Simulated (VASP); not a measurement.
# RbBr (Fm-3m) in VASP: notebook

Runs on RbBr. Level: PBE. Tasks: single point.

Everything below comes from runs of VASP 6.6.1. Logs are shortened: lines on timing, memory, paths and dates and some standing lists are left out, and cuts for length are marked.

**1. The cell of the first run**

The structure is cubic, space group Fm-3m (No. 225). The conventional cell has a = 6.890 Å, b = 6.890 Å, c = 6.890 Å, α = 90.00°, β = 90.00°, γ = 90.00°. Within 4.5 Å of Rb (site symmetry m-3m) lie 6 Br at 3.45 Å. Within 4.5 Å of Br (site symmetry m-3m) lie 6 Rb at 3.45 Å.

**2. Single point, PBE (40.89 Å³/atom)**

The input, INCAR:

```
PREC = Accurate ; ENCUT = 500
EDIFF = 1E-6 ; ISMEAR = 0
SIGMA = 0.05 ; LREAL = False
LASPH = True ; NELM = 120
ALGO = Normal ; ISIF = 2
LWAVE = False ; LCHARG = False
GGA = PE ; NBANDS = 15
GGA_COMPAT = False
```

The input, KPOINTS:

```
Automatic mesh
0
Gamma
  8 8 8
```

The input, POSCAR:

```
RbBr
1.0
    0.0000000000      3.4452373310      3.4452373310
    3.4452373310      0.0000000000      3.4452373310
    3.4452373310      3.4452373310      0.0000000000
Rb Br
1 1
Direct
    0.5000000000      0.5000000000      0.5000000000
    0.0000000000      0.0000000000      0.0000000000
```

Potentials or basis: VASP PAW PBE potentials, release 64 (Rb_sv, Br).

Started as:

```bash
> cat potpaw_PBE.64/Rb_sv/POTCAR potpaw_PBE.64/Br/POTCAR > POTCAR
> mpirun -np 1 vasp_std > vasp.out
```

OUTCAR:

```text
PREC = Accurate
   ENCUT = 500
   EDIFF = 1E-6
   ISMEAR = 0
   LREAL = False
   LASPH = True
   NELM = 120
   ISIF = 2
   GGA = PE

 ion  position               nearest neighbor table
   1  0.500  0.500  0.500-   2 3.45   2 3.45   2 3.45   2 3.45   2 3.45   2 3.45
   2  0.000  0.000  0.000-   1 3.45   1 3.45   1 3.45   1 3.45   1 3.45   1 3.45

  LATTYP: Found a face centered cubic cell.
 ALAT       =     6.8904746620

  Lattice vectors:

 A1 = (   0.0000000000,   3.4452373310,   3.4452373310)
 A2 = (   3.4452373310,   0.0000000000,   3.4452373310)
 A3 = (   3.4452373310,   3.4452373310,   0.0000000000)

Analysis of symmetry for initial positions (statically):
=====================================================================
 Subroutine PRICEL returns:
 Original cell was already a primitive cell.

 Routine SETGRP: Setting up the symmetry group for a
 face centered cubic supercell.

 Subroutine GETGRP returns: Found 48 space group operations
 (whereof 48 operations were pure point group operations)
 out of a pool of 48 trial point group operations.

The static configuration has the point symmetry O_h .

Analysis of symmetry for dynamics (positions and initial velocities):
=====================================================================
 Subroutine PRICEL returns:
 Original cell was already a primitive cell.

 Routine SETGRP: Setting up the symmetry group for a
 face centered cubic supercell.

 Subroutine GETGRP returns: Found 48 space group operations
 (whereof 48 operations were pure point group operations)
 out of a pool of 48 trial point group operations.

The dynamic configuration has the point symmetry O_h .

 Subroutine INISYM returns: Found 48 space group operations
 (whereof 48 operations are pure point group operations),
 and found     1 'primitive' translations

----------------------------------------------------------------------------------------

                                     Primitive cell

  volume of cell :      81.7876

  direct lattice vectors                    reciprocal lattice vectors
     0.000000000  3.445237331  3.445237331    -0.145127883  0.145127883  0.145127883
     3.445237331  0.000000000  3.445237331     0.145127883 -0.145127883  0.145127883
     3.445237331  3.445237331  0.000000000     0.145127883  0.145127883 -0.145127883

  length of vectors
     4.872301359  4.872301359  4.872301359     0.251368867  0.251368867  0.251368867

  position of ions in fractional coordinates (direct lattice)
     0.500000000  0.500000000  0.500000000
     0.000000000  0.000000000  0.000000000

  ion indices of the primitive-cell ions
   primitive index   ion index
                 1           1
                 2           2

[... 85 lines left out ...]
   EFERMI =   0.00;   METHOD = LEGACY
   ISMEAR =     0;   SIGMA  =   0.05  broadening in eV -4-tet -1-fermi 0-gaus
   EFERMI_NEDOS =   21; number of points for ismear=-14 and -15
   IALGO  =     38    algorithm
   IMIX   =      4    mixing-type and parameters
     AMIX     =   0.40;   BMIX     =  1.00
     AMIX_MAG =   1.60;   BMIX_MAG =  1.00
  volume/ion in A,a.u.               =      40.89       275.96
  Fermi-wavevector in a.u.,A,eV,Ry     =   0.950355  1.795910 12.288427  0.903174
  Thomas-Fermi vector in A             =   2.078724
   LORBIT       =      0    0 simple, 1 ext, 2 COOP (PROOUT), +10 PAW based schemes
   GGA     = PE    functional components
   LHFCALC =     F    Hartree Fock is set to
   AEXX    =    0.0000 exact exchange contribution
   IVDW    =     0    specifies the selected vdW correction
   LEPSILON=     F    determine dielectric tensor
   LRPA    =     F    only Hartree local field effects (RPA)
 non-spin polarized calculation
 Gauss-broadening in eV      SIGMA  =   0.05
  energy-cutoff  :      500.00
  volume of cell :       81.79
 maximum number of plane-waves:      2120
   NGX = 17   NGY = 17   NGZ = 17

 number of electron      15.9999998 magnetization

 Free energy of the ion-electron system (eV)
  ---------------------------------------------------
  ext. energy  EPLUGINS =         0.00000000
  ---------------------------------------------------
  free energy    TOTEN  =        -6.10461578 eV

  energy without entropy =       -6.10461578  energy(sigma->0) =       -6.10461578

 E-fermi :  -1.5507     XC(G=0):  -7.1708

 val. band max:       -1.8117691334   @ k =   0.0000   0.0000   0.0000
 cond. band min:       2.5102041043   @ k =   0.0000   0.0000   0.0000
 fundamental gap:      4.3219732377
 Fermi energy:        -1.5506861522

 k-point     1 :       0.0000    0.0000    0.0000
  band No.  band energies     occupation
      1     -26.2597      2.00000
      2     -13.9770      2.00000
      3     -10.3352      2.00000
      4     -10.3352      2.00000
      5     -10.3352      2.00000
      6      -1.8118      2.00000
      7      -1.8118      2.00000
      8      -1.8118      2.00000
      9       2.5102      0.00000
     10       5.4629      0.00000
     11       5.4629      0.00000
     12       5.4629      0.00000
     13       6.3401      0.00000
     14       6.3401      0.00000
[... 401 lines left out ...]
      2     -13.9841      2.00000
      3     -10.3994      2.00000
      4     -10.3860      2.00000
      5     -10.3176      2.00000
      6      -2.5581      2.00000
      7      -2.1554      2.00000
      8      -2.1324      2.00000
      9       5.1297      0.00000
     10       5.5684      0.00000
     11       6.9903      0.00000
     12       7.1244      0.00000
     13       8.0352      0.00000
     14       8.8848      0.00000
     15       9.0677      0.00000

 [... further k-points ...]

------------------------ aborting loop because EDIFF is reached ----------------------------------------

  FORCE on cell =-STRESS in cart. coord.  units (eV):
  Direction    XX          YY          ZZ          XY          YZ          ZX
  --------------------------------------------------------------------------------------
  -------------------------------------------------------------------------------------
  Total        0.3903211      0.3903211      0.3903211      0.0000000      0.0000000      0.0000000
  in kB        7.6461916      7.6461916      7.6461916      0.0000000      0.0000000      0.0000000
  external PRESSURE =       7.6461916 kB  Pullay stress =       0.0000000 kB

 VOLUME and BASIS-vectors are now :
 -----------------------------------------------------------------------------
  energy-cutoff  :      500.00
  volume of cell :       81.79
      direct lattice vectors                 reciprocal lattice vectors
     0.000000000  3.445237331  3.445237331    -0.145127883  0.145127883  0.145127883
     3.445237331  0.000000000  3.445237331     0.145127883 -0.145127883  0.145127883
     3.445237331  3.445237331  0.000000000     0.145127883  0.145127883 -0.145127883

 POSITION                                       TOTAL-FORCE (eV/Angst)
 -----------------------------------------------------------------------------------
      3.44524      3.44524      3.44524         0.000000      0.000000      0.000000
      0.00000      0.00000      0.00000        -0.000000     -0.000000     -0.000000
 -----------------------------------------------------------------------------------
    total drift:                                0.000000      0.000000      0.000000

  FREE ENERGIE OF THE ION-ELECTRON SYSTEM (eV)
  ---------------------------------------------------
  free  energy   TOTEN  =        -6.1046157776 eV

  energy  without entropy=       -6.1046157776  energy(sigma->0) =       -6.10461578
```

stdout:

```text
POSCAR found type information on POSCAR RbBr
 POSCAR found :  2 types and       2 ions
 scaLAPACK will be used
 LDA part: xc-table for (Slater+PW92), standard interpolation
 POSCAR, INCAR and KPOINTS ok, starting setup
 FFT: planning ... GRIDC
 FFT: planning ... GRID_SOFT
 FFT: planning ... GRID
 WAVECAR not read
 entering main loop
```

Run time: 59 s. Hardware: 1 thread of Intel Xeon 8259CL, shared host; peak memory 0.21 GiB.

Results:

```yaml
Free_energy: -6.1046 eV
Pressure: 0.8 GPa
Band_gap_on_the_k_mesh: 4.32 eV
```

**3. Single point, PBE (43.18 Å³/atom)**

This run uses another cell than the first one, of 43.18 Å³/atom.

The input, INCAR:

```
SYSTEM = RbBr
ALGO     = Normal         ! electronic algorithm
EDIFF    = 1E-6           ! SCF threshold, eV
ENCUT    = 500            ! plane-wave cutoff, eV
GGA      = PE             ! functional
GGA_COMPAT= .FALSE.      
ISIF     = 2              ! what is computed and relaxed
ISMEAR   = 0              ! smearing method
LASPH    = .TRUE.         ! aspherical terms in the spheres
LCHARG   = .FALSE.        ! write CHGCAR
LREAL    = .FALSE.        ! projectors in reciprocal space
LWAVE    = .FALSE.        ! write WAVECAR
NBANDS   = 15             ! bands
NELM     = 120            ! most SCF steps
PREC     = Accurate       ! precision mode
SIGMA    = 0.05           ! smearing width, eV
```

The input, KPOINTS:

```
k-points
0
G
  8 8 8
  0 0 0
```

The input, POSCAR:

```
RbBr
1.0
    0.0000000000      3.5083427458      3.5083427458
    3.5083427458      0.0000000000      3.5083427458
    3.5083427458      3.5083427458      0.0000000000
Rb Br
1 1
Direct
    0.5000000000      0.5000000000      0.5000000000
    0.0000000000      0.0000000000      0.0000000000
```

Potentials or basis: VASP PAW PBE potentials, release 64 (Rb_sv, Br).

Started as:

```bash
> cat potpaw_PBE.64/Rb_sv/POTCAR potpaw_PBE.64/Br/POTCAR > POTCAR
> mpirun -np 1 vasp_std > vasp.out
```

Run time: 55 s. Hardware: 1 thread of Intel Xeon 8259CL, shared host; peak memory 0.21 GiB.

It converged, with:

```
Free energy            : -6.1156 eV
Pressure               : 0.0 GPa
Band gap on the k mesh : 4.19 eV
```

Levels at points of the mesh, in eV from the valence-band top:
```csv
k point,band 5,band 6,band 7,band 8,band 9,band 10,band 11,band 12
"(0.00, 0.00, 0.00)",-8.64,0.00,0.00,0.00,4.19,7.25,7.25,7.25
"(0.50, 0.00, 0.00)",-8.61,-0.87,-0.30,-0.30,6.63,7.47,9.27,9.27
"(0.50, 0.50, 0.00)",-8.69,-0.45,-0.15,-0.15,5.67,6.86,8.84,9.06
```

A k mesh can miss the band edges.
